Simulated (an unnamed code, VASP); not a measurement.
One calculation of NiSb, two programs

```
Sb Ni
1.0
     3.92800    0.00000    0.00000
    -1.96400    3.40175    0.00000
     0.00000    0.00000    5.12000
Sb Ni
2 2
Cartesian
  1.9640 1.1339 3.8400
  0.0000 2.2678 1.2800
  0.0000 0.0000 2.5600
  0.0000 0.0000 0.0000
```

Alike in both runs: functional r2SCAN; k mesh 8 × 8 × 5; occupations fermi-dirac, width 0.05 eV; collinear spin; Hubbard terms Ni d U = 8.0 eV.

|  | VASP | unnamed code |
| --- | --- | --- |
| version | VASP 6.6.1 | unnamed code |
| potentials or method | VASP PAW PBE potentials, release 64 (Sb, Ni) | unnamed-code PAW |
| plane-wave cutoff (eV) | 520 | 500 |
| valence electrons in the cell | 30 | 66 |
| task | single point | band structure |

|  | VASP | unnamed code | unnamed code less VASP |
| --- | --- | --- | --- |
| gap on the k mesh at the Fermi level (eV) | none | none | - |
| pressure (GPa) | -6.9 | -1.0 | +5.95 |
| traceless stress, the component that is largest in VASP (GPa) | 1.23 | 0.75 | -0.475 |
| net moment per atom (μB) | 0.01 | 0.00 | -0.015 |
| size of the moment on the site where the two differ most (μB) | 0.04 | 0.00 | -0.035 |

VASP's potentials were made for PBE, not for r2SCAN. Site moments also hang on the region over which each program counts them. The programs project onto different local orbitals, so the same U acts differently, and such runs can settle in different states. A gap of «none» marks a metal or a gap that the smearing closes. VASP's potentials hold 30 valence electrons a cell and the unnamed code's 66, so a difference there can come from the potentials and not from the codes.

Spin-orbit coupling is off throughout. Noted on the unnamed code's run: the magnetic or orbital state may not be the lowest.

Cost of the runs:

|  | VASP | unnamed code |
| --- | --- | --- |
| wall time | not given | 180 s |
| run on | 1 core | 2 threads |
| processor | Intel Xeon Platinum 8488C (Sapphire Rapids) | Arm Neoverse V1 |
| launch command | `mpirun -np 1 vasp_std > vasp.out` | `dft run input.yaml --threads 2 --pin off --max-ram 5632MiB --backend cpu --events-out ev --progress --plain --runs-dir out` |

Each time is that of a single run on a host shared with other jobs, which can slow it. A run may also have computed things that aren't shown. The unnamed code was a development build.
